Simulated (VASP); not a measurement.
Wanted: the native input for a VASP 6.6.1 run.

| Item | Value |
| --- | --- |
| Task | relaxation of cell and atoms |
| Functional | PBE |
| Potentials or basis | VASP PAW PBE potentials, release 64 (Hf_pv, Nb_sv, O) |
| Cutoff | 600 eV |
| k mesh | 8 × 8 × 8 |
| Occupations | gaussian, width 0.1 eV |
| Spin | no spin polarisation |
| Dipole correction | no |
| Further INCAR settings | ALGO = Normal; EDIFF = 1e-07; IBRION = 2; EDIFFG = -0.01; NSW = 100; ISIF = 3 |

The structure of HfNb3O3 lies in POSCAR:

```
HfNb3O3
1.0
    4.4315987642      0.0000000000      0.0000000000
    0.0000000000      4.4315987642      0.0000000000
    0.0000000000      0.0000000000      4.4315987642
Hf Nb O
1 3 3
Direct
    0.5000000000      0.5000000000      0.5000000000
    0.0000000000      0.5000000000      0.0000000000
    0.0000000000      0.0000000000      0.5000000000
    0.5000000000      0.0000000000      0.0000000000
    0.5000000000      0.0000000000      0.5000000000
    0.5000000000      0.5000000000      0.0000000000
    0.0000000000      0.5000000000      0.5000000000
```

The cell was generated, and may not be a known phase.

The input as run:

INCAR

```
ALGO = Normal
EDIFF = 1E-7
EDIFFG = -0.01
ENCUT = 600
GGA = PE
GGA_COMPAT = F
IBRION = 2
ISIF = 3
ISMEAR = 0
LASPH = T
LCHARG = F
LREAL = F
LWAVE = F
NELM = 120
NELMIN = 4
NSW = 100
PREC = Accurate
SIGMA = 0.1
```

KPOINTS

```
k-points
0
Gamma
  8 8 8
```

Potentials or basis: VASP PAW PBE potentials, release 64 (Hf_pv, Nb_sv, O).

Launch:

```console
$ cat potpaw_PBE.64/Hf_pv/POTCAR potpaw_PBE.64/Nb_sv/POTCAR potpaw_PBE.64/O/POTCAR > POTCAR
$ mpirun -np 1 vasp_std > vasp.out
```

Results of the run:

```json
{
 "Relaxed volume": "12.36 Å³/atom",
 "Relaxed cell": "a = 4.422 Å, b = 4.422 Å, c = 4.422 Å, α = 90.00°, β = 90.00°, γ = 90.00°",
 "Space group after relaxing (to 0.1 Å)": "Pm-3m (No. 221)",
 "Energy gained by relaxing": "0.3 meV/atom",
 "Ionic steps": "3",
 "Pressure after relaxing": "0.0 GPa",
 "Band gap on the k mesh": "zero (an odd number of electrons rules out a gap without spin polarisation)"
}
```

Caveat: spin-orbit coupling is left out, which moves the levels of the heavy elements; an odd number of electrons without spin polarisation forces a metal; a magnetic or distorted state may lie lower.

It took 7.7 min on 1 thread of Oxide Virtual Turin-like Processor, on a shared host, peak memory 0.27 GiB.
